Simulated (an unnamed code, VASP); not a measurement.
## ZrZnN in VASP and in the unnamed code

```
Zr Zn N
1.0
     3.56454    0.00000    0.00000
    -1.78227    3.08699    0.00000
     0.00000    0.00000    3.56037
Zr Zn N
1 1 1
Direct
  0.00000 0.00000 0.50000
  0.33333 0.66667 0.00000
  0.66667 0.33333 0.50000
```

Change from the starting cell: species swapped into the TaBeB type (P-6m2, No. 187).

Alike in both runs: task relaxation of cell and atoms; functional PBE; k mesh 6 × 6 × 6; occupations gaussian, width 0.1 eV; no spin polarisation.

```csv
,VASP,unnamed code
version,VASP 6.6.1,unnamed code
potentials or method,"VASP PAW PBE potentials, release 64 (Zr_sv, Zn, N), cutoff 600 eV","scalar-relativistic, plane waves, PAW"
valence electrons in the cell,29,29
```

```tsv
	VASP	unnamed code	unnamed code less VASP
gap on the k mesh at the Fermi level, each at its own relaxed structure (eV)	none	none	-
relaxed volume (Å³/atom)	17.28	17.52	+0.239
relaxed cell length with the largest relative difference (Å)	4.655	4.735	+0.0794
```

A gap of «none» marks a metal or a gap that the smearing closes.

Noted on VASP's run: the volume moved by over 15 %.

Run times:

- unnamed code: 41 s of wall time on 1 thread of an Arm Neoverse V1, started by `dft run input.yaml --threads 1 --pin off --max-ram 2560MiB --backend cpu --events-out ev --progress --plain --runs-dir out`.

Each time is that of a single run on a shared host, so it is rough. The unnamed code's time covers its whole relaxation, of 11 steps. The unnamed code was a development build. These times show the scale of the cost.
